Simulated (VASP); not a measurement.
Input of a VASP 6.6.1 run:

The input INCAR:

```
  PREC = Accurate
  ENCUT = 500
  EDIFF = 1E-6
  ISMEAR = 0
  SIGMA = 0.05
  LREAL = False
  LASPH = True
  NELM = 200
  ALGO = Normal
  ISIF = 2
  LWAVE = False
  LCHARG = True
  MAGMOM = 0 0 0 0 0 0
  LORBIT = 11
  LSORBIT = True
  GGA_COMPAT = False
  LORBMOM = True
  LMAXMIX = 4
  GGA = PS
  LVHAR = True
  NBANDS = 30
```

KPOINTS

```
regular mesh
0
Gamma
  6 6 6
```

POSCAR

```
AgI
1.0
    0.0000000000      3.2895662193      3.2895662193
    3.2895662193      0.0000000000      3.2895662193
    3.2895662193      3.2895662193      0.0000000000
Ag I
1 1
Direct
    0.0000000000      0.0000000000      0.0000000000
    0.7500000000      0.7500000000      0.7500000000
```

Potentials or basis: VASP PAW PBE potentials, release 64 (Ag, I).

Command:

```console
$ cat potpaw_PBE.64/Ag/POTCAR potpaw_PBE.64/I/POTCAR > POTCAR
$ mpirun -np 1 vasp_ncl > vasp.out
```

Q: What does it give for the pressure?

A: -1.7 GPa.

Q: Estimate the net moment.

A: 0.00 μB per cell.

Moments on the atoms (μB; x, y, z):
```
Ag  0.00 0.00 0.00
I   0.00 0.00 0.00
```

Caveat: the PAW data sets were made with another functional, which shifts forces and pressure a little.

A run of the PBEsol single point with spin-orbit coupling behind this (2 atoms in its input) took 78 s of wall time on one MPI rank of Intel Xeon 6975P-C (Granite Rapids). The host was shared, so the time is rough.
